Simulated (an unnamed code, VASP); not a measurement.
This is a calculation of NbC for VASP 6.6.1.

The input INCAR:

```
PREC     = Accurate       # precision mode
ENCUT    = 600            # plane-wave cutoff, eV
EDIFF    = 1E-6           # SCF threshold, eV
ISMEAR   = 0              # smearing method
SIGMA    = 0.020999999999999998 # smearing width, eV
LREAL    = False          # projectors in reciprocal space
LASPH    = True           # aspherical terms in the spheres
NELM     = 120            # most SCF steps
ALGO     = Normal         # electronic algorithm
ISIF     = 2              # what is computed and relaxed
LWAVE    = False          # write WAVECAR
LCHARG   = False          # write CHGCAR
GGA      = PE             # functional
NBANDS   = 16             # bands
GGA_COMPAT= False
```

File KPOINTS:

```
Automatic mesh
0
Gamma
  10 10 10
```

Contents of POSCAR:

```
NbC
1.0
    0.0000000000      2.2345500000      2.2345500000
    2.2345500000      0.0000000000      2.2345500000
    2.2345500000      2.2345500000      0.0000000000
Nb C
1 1
Direct
    0.0000000000      0.0000000000      0.0000000000
    0.5000000000      0.5000000000      0.5000000000
```

Potentials or basis: VASP PAW PBE potentials, release 64 (Nb_sv, C).

Launch:

```console
$ cat potpaw_PBE.64/Nb_sv/POTCAR potpaw_PBE.64/C/POTCAR > POTCAR
$ mpirun -np 1 vasp_std > vasp.out
```

**Question.** Set up the same calculation for the unnamed code. Potentials there: all-electron LAPW, scalar-relativistic.

**Answer.** As run (the cutoff follows the program's own potentials):

The input input.yaml:

```yaml
crystal:
  lattice:
    - [0.0, 2.23455, 2.23455]
    - [2.23455, 0.0, 2.23455]
    - [2.23455, 2.23455, 0.0]
  atoms:
    - { symbol: Nb, position: [0.0, 0.0, 0.0] }
    - { symbol: C, position: [0.5, 0.5, 0.5] }
kpoints:
  mp_grid: { grid: [10, 10, 10] }
scf:
  occupations: { method: gaussian, width: 0.021 }
hamiltonian:
  xc: pbe
  pseudopotentials: { kind: all_electron, lapw: { basis_error: 0.001 } }
output:
  forces: true
  stress: true
  eigenvalues: true
```

Potentials or basis: all-electron LAPW, scalar-relativistic.

Run with:

```bash
$ dft run input.yaml --threads 1 --pin off --max-ram 3072MiB --backend cpu --events-out ev --progress --plain --runs-dir out
```

Both were run:

|  | VASP | unnamed code | unnamed code less VASP |
| --- | --- | --- | --- |
| gap on the k mesh at the Fermi level (eV) | none | none | - |
| pressure (GPa) | 2.5 | 3.1 | +0.63 |

A gap of «none» marks a metal or a gap that the smearing closes. The unnamed code ran all-electron here, and VASP with PAW potentials.

Run times:

|  | VASP | unnamed code |
| --- | --- | --- |
| wall time | not given | 8 s |
| run on | 1 core | 1 thread |
| processor | Intel Xeon Platinum 8259CL (Skylake/Cascade Lake) | Arm Neoverse V1 |
| launch command | `mpirun -np 1 vasp_std > vasp.out` | `dft run input.yaml --threads 1 --pin off --max-ram 3072MiB --backend cpu --events-out ev --progress --plain --runs-dir out` |

Each run was timed once on a host shared with other jobs, which can slow it. A time includes anything else that the run computed. The unnamed code was a development build. These times show the scale of the cost.
